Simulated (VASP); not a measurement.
A run of VASP 6.6.1 is set up as follows.

Contents of POSCAR:

```
Ti2O
1.0
    2.9513661677      0.0000000000      0.0000000000
   -1.4756830839      2.5559580771      0.0000000000
    0.0000000000      0.0000000000      4.8131876157
Ti O
2 1
Direct
    0.6666666667      0.3333333333      0.2688717524
    0.3333333333      0.6666666667      0.7311282476
    0.0000000000      0.0000000000      0.0000000000
```

The input INCAR.step1:

```
PREC = Accurate ; ENCUT = 520
ISMEAR = 0 ; SIGMA = 0.1
LREAL = False ; LASPH = True
NELM = 100 ; NBANDS = 22
GGA = PE ; ALGO = Normal
EDIFF = 1E-4 ; LWAVE = True
LCHARG = False
```

The input INCAR.step2:

```
PREC = Accurate ; ENCUT = 520
EDIFF = 1E-6 ; ISMEAR = 0
SIGMA = 0.1 ; LREAL = False
LASPH = True ; NELM = 100
ALGO = Normal ; ISIF = 2
LWAVE = False ; LCHARG = False
METAGGA = R2SCAN ; LMIXTAU = True
NBANDS = 22 ; ISTART = 1
```

Contents of KPOINTS:

```
Automatic mesh
0
Gamma
  18 18 10
```

Potentials or basis: VASP PAW PBE potentials, release 64 (Ti_sv, O).

The run is started by

```console
$ cat potpaw_PBE.64/Ti_sv/POTCAR potpaw_PBE.64/O/POTCAR > POTCAR
$ cp INCAR.step1 INCAR
$ mpirun -np 1 vasp_std > vasp.out
$ cp INCAR.step2 INCAR
$ mpirun -np 1 vasp_std > vasp.out
```

What does it give for the largest force?

0.065 eV/Å.

What does it give for the pressure?

1.0 GPa.

Estimate the band gap on the k mesh.

zero (bands 15 and 16 overlap by 0.98 eV).

Forces on the atoms (eV/Å):
```
Ti   0.000  0.000  0.065
Ti   0.000  0.000 -0.065
O    0.000  0.000  0.000
```

Caveat: the PAW data sets were made with another functional, which shifts forces and pressure a little.

The r2SCAN single point behind this (3 atoms in its input) took 9.5 min (wall time) on one MPI rank of Intel Xeon Platinum 8488C (Sapphire Rapids). The host was shared with other jobs.
